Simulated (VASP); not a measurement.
# Cs2Cl (P4/mmm) in VASP: single point with PBEsol

Aim: the single point of Cs2Cl with PBEsol.

Everything below comes from runs of VASP 6.6.1. Logs are shortened: lines on timing, memory, paths and dates and some standing lists are left out, and cuts for length are marked.

## Step 1: The cell of the first run

The structure is tetragonal, space group P4/mmm (No. 123). Conventional cell: a = 4.515 Å, b = 4.515 Å, c = 15.987 Å, α = 90.00°, β = 90.00°, γ = 90.00°. Within 5.0 Å of Cs (site symmetry 4mm) lie 4 Cl at 3.83 Å and 9 Cs at 4.37 to 4.83 Å. Cs (site symmetry 4/mmm) has 8 Cl at 3.91 Å and 6 Cs at 4.37 to 4.51 Å within 5.1 Å. Cl (site symmetry 4mm) has 8 Cs at 3.83 to 3.91 Å and 5 Cl at 4.50 to 4.51 Å within 5.0 Å.

## Step 2: Single point, PBEsol (Na replaced by Cs, lengths x 1.216, strained)

INCAR reads:

```
SYSTEM = Cs2Cl
PREC = Accurate
ENCUT = 520
EDIFF = 1E-7
ISMEAR = 0
SIGMA = 0.1
LREAL = .False.
LASPH = .True.
NELM = 100
ALGO = Normal
ISIF = 2
LWAVE = .False.
LCHARG = .True.
GGA = PS
LELF = .True.
LVHAR = .True.
NBANDS = 34
```

KPOINTS reads:

```
regular mesh
0
Gamma
  8 8 4
  0 0 0
```

POSCAR reads:

```
Cs2Cl
1.0
    4.5146194920      0.0000000000      0.0000000000
    0.0000000000      4.5146194920      0.0000000000
    0.0000000000      0.0000000000     15.9868597275
Cs Cl
4 2
Direct
    0.0000000000      0.0000000000      0.2269030000
    0.0000000000      0.0000000000      0.7730970000
    0.0000000000      0.0000000000      0.5000000000
    0.5000000000      0.5000000000      0.0000000000
    0.5000000000      0.5000000000      0.3591780000
    0.5000000000      0.5000000000      0.6408220000
```

Potentials or basis: VASP PAW PBE potentials, release 64 (Cs_sv, Cl).

On the command line:

```console
> cat potpaw_PBE.64/Cs_sv/POTCAR potpaw_PBE.64/Cl/POTCAR > POTCAR
> mpirun -np 1 vasp_std > vasp.out
```

OUTCAR:

```text
SYSTEM = Cs2Cl
   PREC = Accurate
   ENCUT = 520
   EDIFF = 1E-7
   ISMEAR = 0
   LREAL = .False.
   LASPH = .True.
   NELM = 100
   ISIF = 2
   GGA = PS

 ion  position               nearest neighbor table
   1  0.000  0.000  0.227-
   2  0.000  0.000  0.773-
   3  0.000  0.000  0.500-
   4  0.500  0.500  0.000-
   5  0.500  0.500  0.359-
   6  0.500  0.500  0.641-

  LATTYP: Found a simple tetragonal cell.
 ALAT       =     4.5146194920
 C/A-ratio  =     3.5411311531

  Lattice vectors:

 A1 = (   4.5146194920,   0.0000000000,   0.0000000000)
 A2 = (   0.0000000000,   4.5146194920,   0.0000000000)
 A3 = (   0.0000000000,   0.0000000000,  15.9868597275)

Analysis of symmetry for initial positions (statically):
=====================================================================
 Subroutine PRICEL returns:
 Original cell was already a primitive cell.

 Routine SETGRP: Setting up the symmetry group for a
 simple tetragonal supercell.

 Subroutine GETGRP returns: Found 16 space group operations
 (whereof 16 operations were pure point group operations)
 out of a pool of 16 trial point group operations.

The static configuration has the point symmetry D_4h.

Analysis of symmetry for dynamics (positions and initial velocities):
=====================================================================
 Subroutine PRICEL returns:
 Original cell was already a primitive cell.

 Routine SETGRP: Setting up the symmetry group for a
 simple tetragonal supercell.

 Subroutine GETGRP returns: Found 16 space group operations
 (whereof 16 operations were pure point group operations)
 out of a pool of 16 trial point group operations.

The dynamic configuration has the point symmetry D_4h.

 Subroutine INISYM returns: Found 16 space group operations
 (whereof 16 operations are pure point group operations),
 and found     1 'primitive' translations

----------------------------------------------------------------------------------------

                                     Primitive cell

  volume of cell :     325.8408

[... 93 lines left out ...]
   LASPH  =      T    aspherical Exc in radial PAW
   ENCUT  =  520.0 eV  38.22 Ry    6.18 a.u.   8.39  8.39 29.72*2*pi/ulx,y,z
   NELM   =    100;   NELMIN=  2; NELMDL= -5     # of ELM steps
   EDIFF  = 0.1E-06   stopping-criterion for ELM
   LREAL  =      F    real-space projection
   EDIFFG = 0.1E-05   stopping-criterion for IOM
   NSW    =      0    number of steps for IOM
   IBRION =     -1    ionic relax: 0-MD 1-quasi-New 2-CG
   NFREE  =      0    steps in history (QN), initial steepest desc. (CG)
   ISIF   =      2    stress and relaxation
   ISYM   =      2    0-nonsym 1-usesym 2-fastsym
   POTIM  = 0.5000    time-step for ionic-motion
   TEBEG  =    0.0;   TEEND  =   0.0 temperature during run
   PSTRESS=    0.0 pullay stress
   NELECT =      50.0000    total number of electrons
   NUPDOWN=      -1.0000    fix difference up-down
   EMIN   =  10.00;   EMAX   =-10.00  energy-range for DOS
   EFERMI =   0.00;   METHOD = LEGACY
   ISMEAR =     0;   SIGMA  =   0.10  broadening in eV -4-tet -1-fermi 0-gaus
   EFERMI_NEDOS =   21; number of points for ismear=-14 and -15
   IALGO  =     38    algorithm
   IMIX   =      4    mixing-type and parameters
     AMIX     =   0.40;   BMIX     =  1.00
     AMIX_MAG =   1.60;   BMIX_MAG =  1.00
  volume/ion in A,a.u.               =      54.31       366.48
  Fermi-wavevector in a.u.,A,eV,Ry     =   0.876455  1.656260 10.451636  0.768174
  Thomas-Fermi vector in A             =   1.996267
   LORBIT       =      0    0 simple, 1 ext, 2 COOP (PROOUT), +10 PAW based schemes
   GGA     = PS    functional components
   LHFCALC =     F    Hartree Fock is set to
   AEXX    =    0.0000 exact exchange contribution
   IVDW    =     0    specifies the selected vdW correction
   LEPSILON=     F    determine dielectric tensor
   LRPA    =     F    only Hartree local field effects (RPA)
 non-spin polarized calculation
 Gauss-broadening in eV      SIGMA  =   0.10
  energy-cutoff  :      520.00
  volume of cell :      325.84
 maximum number of plane-waves:      8828
 NGX is ok and might be reduce to    36

 number of electron      49.9999997 magnetization

 Free energy of the ion-electron system (eV)
  ---------------------------------------------------
  ext. energy  EPLUGINS =         0.00000000
  ---------------------------------------------------
  free energy    TOTEN  =       -14.64564592 eV

  energy without entropy =      -14.62830844  energy(sigma->0) =      -14.63697718

 E-fermi :   2.3093     XC(G=0):  -7.1180

 val. band max:        2.2881142645   @ k =   0.0000   0.0000   0.0000
 cond. band min:       2.3095634421   @ k =   0.2500   0.0000   0.2500
 fundamental gap:      0.0214491776
 Fermi energy:         2.3093225051

 k-point     1 :       0.0000    0.0000    0.0000
  band No.  band energies     occupation
      1     -21.6383      2.00000
      2     -21.5901      2.00000
      3     -21.5878      2.00000
      4     -21.4233      2.00000
      5     -13.6787      2.00000
      6     -13.6769      2.00000
[... 877 lines left out ...]
     33       4.5309      0.00000
     34       4.7369      0.00000

 [... further k-points ...]

------------------------ aborting loop because EDIFF is reached ----------------------------------------

  FORCE on cell =-STRESS in cart. coord.  units (eV):
  Direction    XX          YY          ZZ          XY          YZ          ZX
  --------------------------------------------------------------------------------------
  -------------------------------------------------------------------------------------
  Total       -1.1678474     -1.1678474     -0.6512178      0.0000000      0.0000000      0.0000000
  in kB       -5.7423706     -5.7423706     -3.2020741      0.0000000      0.0000000      0.0000000
  external PRESSURE =      -4.8956051 kB  Pullay stress =       0.0000000 kB

 VOLUME and BASIS-vectors are now :
 -----------------------------------------------------------------------------
  energy-cutoff  :      520.00
  volume of cell :      325.84
      direct lattice vectors                 reciprocal lattice vectors
     4.514619492  0.000000000  0.000000000     0.221502610  0.000000000  0.000000000
     0.000000000  4.514619492  0.000000000     0.000000000  0.221502610  0.000000000
     0.000000000  0.000000000 15.986859728     0.000000000  0.000000000  0.062551371

 POSITION                                       TOTAL-FORCE (eV/Angst)
 -----------------------------------------------------------------------------------
      0.00000      0.00000      3.62747         0.000000     -0.000000      0.516264
      0.00000      0.00000     12.35939        -0.000000     -0.000000     -0.516264
      0.00000      0.00000      7.99343        -0.000000     -0.000000     -0.000000
      2.25731      2.25731      0.00000        -0.000000     -0.000000     -0.000000
      2.25731      2.25731      5.74213         0.000000      0.000000      0.006217
      2.25731      2.25731     10.24473        -0.000000     -0.000000     -0.006217
 -----------------------------------------------------------------------------------
    total drift:                                0.000000      0.000000      0.000000

  FREE ENERGIE OF THE ION-ELECTRON SYSTEM (eV)
  ---------------------------------------------------
  free  energy   TOTEN  =       -14.6456459157 eV

  energy  without entropy=      -14.6283084450  energy(sigma->0) =      -14.63697718
```

OSZICAR:

```text
N       E                     dE             d eps       ncg     rms          rms(c)
DAV:   1     0.380790234585E+03    0.38079E+03   -0.19333E+04  3060   0.118E+03
DAV:   2     0.292885625755E+02   -0.35150E+03   -0.34150E+03  4328   0.211E+02
DAV:   3    -0.148860558870E+02   -0.44175E+02   -0.43901E+02  3854   0.824E+01
DAV:   4    -0.156796027262E+02   -0.79355E+00   -0.79218E+00  3784   0.132E+01
DAV:   5    -0.156912523697E+02   -0.11650E-01   -0.11644E-01  3746   0.158E+00    0.374E+00
DAV:   6    -0.147871220142E+02    0.90413E+00   -0.18218E+00  3674   0.339E+00    0.232E+00
DAV:   7    -0.146691596146E+02    0.11796E+00   -0.44535E-01  3958   0.171E+00    0.155E+00
DAV:   8    -0.146495723876E+02    0.19587E-01   -0.40613E-02  3768   0.878E-01    0.330E-01
DAV:   9    -0.146452902869E+02    0.42821E-02   -0.63818E-02  4090   0.716E-01    0.196E-01
DAV:  10    -0.146452196526E+02    0.70634E-04   -0.58109E-03  3544   0.250E-01    0.102E-01
DAV:  11    -0.146456395240E+02   -0.41987E-03   -0.83254E-04  3338   0.142E-01    0.236E-02
DAV:  12    -0.146456451109E+02   -0.55868E-05   -0.51888E-05  3880   0.282E-02    0.114E-02
DAV:  13    -0.146456456594E+02   -0.54856E-06   -0.27643E-05  3766   0.185E-02    0.346E-03
DAV:  14    -0.146456460420E+02   -0.38261E-06   -0.31625E-06  3960   0.859E-03    0.207E-03
DAV:  15    -0.146456459061E+02    0.13592E-06   -0.84024E-07  3940   0.351E-03    0.643E-04
DAV:  16    -0.146456459157E+02   -0.96106E-08   -0.20139E-07  3028   0.159E-03
   1 F= -.14645646E+02 E0= -.14636977E+02  d E =-.173375E-01
```

Wall time 3.9 min (1 thread of Intel Xeon 6975P-C (Granite Rapids), shared host); peak memory 0.62 GiB.

What came out:

* Free energy: -14.6456 eV
* Pressure: -0.5 GPa
* Largest force: 0.516 eV/Å
* Band gap on the k mesh: zero (bands 25 and 26 overlap by 0.83 eV)

Forces on the atoms (eV/Å):
```
Cs   0.000  0.000  0.516
Cs   0.000  0.000 -0.516
Cs   0.000  0.000  0.000
Cs   0.000  0.000  0.000
Cl   0.000  0.000  0.006
Cl   0.000  0.000 -0.006
```

Stress tensor (GPa, compression positive):
```
-0.57  0.00  0.00
 0.00 -0.57  0.00
 0.00  0.00 -0.32
```

Levels at points of the mesh, in eV from the Fermi level:
| k point | band 22 | band 23 | band 24 | band 25 | band 26 | band 27 | band 28 | band 29 |
| --- | --- | --- | --- | --- | --- | --- | --- | --- |
| (0.00, 0.00, 0.00) | -4.18 | -4.14 | -4.14 | -1.73 | -0.30 | -0.02 | 0.90 | 1.02 |
| (0.50, 0.00, 0.00) | -4.26 | -4.18 | -4.13 | -0.22 | 0.15 | 0.52 | 1.06 | 1.48 |
| (0.50, 0.50, 0.00) | -4.53 | -4.53 | -4.30 | -0.06 | 0.50 | 0.83 | 0.83 | 1.18 |
| (0.00, 0.00, 0.50) | -4.18 | -4.14 | -4.14 | -1.68 | -0.53 | 0.18 | 0.93 | 1.13 |
| (0.50, 0.00, 0.50) | -4.26 | -4.18 | -4.13 | -0.22 | 0.14 | 0.55 | 1.12 | 1.61 |
| (0.50, 0.50, 0.50) | -4.53 | -4.53 | -4.30 | -0.03 | 0.62 | 0.83 | 0.83 | 0.96 |

Caveat: the cell differs from its parent crystal (Na replaced by Cs, lengths x 1.216, strained); the PAW data sets were made with another functional, which shifts forces and pressure a little; spin-orbit coupling is left out, which moves the levels of the heavy elements.

The gap in the log of VASP goes by the Fermi energy; the results here count the filled bands.